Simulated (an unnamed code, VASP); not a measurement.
# Two plane-wave programs on TaAl2N3

File INCAR:

```
SYSTEM = TaAl2N3
  PREC = Accurate
  ENCUT = 600
  EDIFF = 1E-6
  ISMEAR = 0
  SIGMA = 0.1
  LREAL = .False.
  LASPH = .True.
  NELM = 80
  ALGO = Normal
  ISIF = 3
  LWAVE = .False.
  LCHARG = .False.
  GGA = PE
  IBRION = 2
  NSW = 90
  EDIFFG = -0.04
```

Contents of KPOINTS:

```
Automatic mesh
0
Gamma
  6 6 6
  0 0 0
```

The input POSCAR:

```
TaAl2N3
1.0
    5.4573237100      0.0000000000      0.0000000000
   -2.7286618500      4.7261809700      0.0000000000
    0.0000000000      0.0000000000      3.0571946600
Ta Al N
1 2 3
Direct
    0.0000000000      0.0000000000      0.0000000000
    0.3333333300      0.6666666700      0.5000000000
    0.6666666700      0.3333333300      0.5000000000
    0.5000000000      0.0000000000      0.0000000000
    0.5000000000      0.5000000000      0.0000000000
    0.0000000000      0.5000000000      0.0000000000
```

Input for the unnamed code:

```yaml
crystal:
  lattice:
    - [5.45732371, 0.0, 0.0]
    - [-2.72866185, 4.72618097, 0.0]
    - [0.0, 0.0, 3.05719466]
  atoms:
    - { symbol: Ta, position: [0.0, 0.0, 0.0] }
    - { symbol: Al, position: [0.33333333, 0.66666667, 0.5] }
    - { symbol: Al, position: [0.66666667, 0.33333333, 0.5] }
    - { symbol: "N", position: [0.5, 0.0, 0.0] }
    - { symbol: "N", position: [0.5, 0.5, 0.0] }
    - { symbol: "N", position: [0.0, 0.5, 0.0] }
basis:
  ecutwfc: 420
kpoints:
  mp_grid: { grid: [6, 6, 6] }
hamiltonian:
  xc: pbe
scf:
  occupations: { method: gaussian, width: 0.1 }
  lower_state_search: "off"
output:
  forces: true
  stress: true
  eigenvalues: true
relax:
  adjacent_minimum: "off"
  f_tol: 0.04
  max_steps: 70
  cell: { stress_tol: 0.4 }
```

Alike in both runs: task relaxation of cell and atoms; functional PBE; k mesh 6 × 6 × 6; occupations gaussian, width 0.1 eV; no spin polarisation.

```csv
,VASP,unnamed code
version,VASP 6.6.1,unnamed code
potentials or method,"VASP PAW PBE potentials, release 64 (Ta_pv, Al, N), cutoff 600 eV","scalar-relativistic, plane waves, PAW"
valence electrons in the cell,32,34
```

|  | VASP | unnamed code | unnamed code less VASP |
| --- | --- | --- | --- |
| gap on the k mesh at the Fermi level, each at its own relaxed structure (eV) | none | none | - |
| relaxed volume (Å³/atom) | 9.90 | 9.90 | +0.007 |
| relaxed cell length with the largest relative difference (Å) | 2.741 | 2.742 | +0.0013 |

A gap of «none» marks a metal or a gap that the smearing closes. VASP's potentials hold 32 valence electrons a cell and the unnamed code's 34, so a difference there can come from the potentials and not from the codes.

Spin-orbit coupling is off throughout. Noted on VASP's run: the volume moved by over 15 %.

Cost of the runs:

|  | unnamed code | VASP |
| --- | --- | --- |
| wall time | 26 s | not given |
| run on | 1 thread | 1 core |
| processor | Arm Neoverse V2 | Intel Xeon 6975P-C |
| launch command | `dft run input.yaml --threads 1 --pin off --max-ram 2560MiB --backend cpu --events-out ev --progress --plain --runs-dir out` | `mpirun -np 1 vasp_std > vasp.out` |

Each run was timed once on a host shared with other jobs, which can slow it. The unnamed code's time covers its whole relaxation, of 9 steps. The unnamed code was a development build.
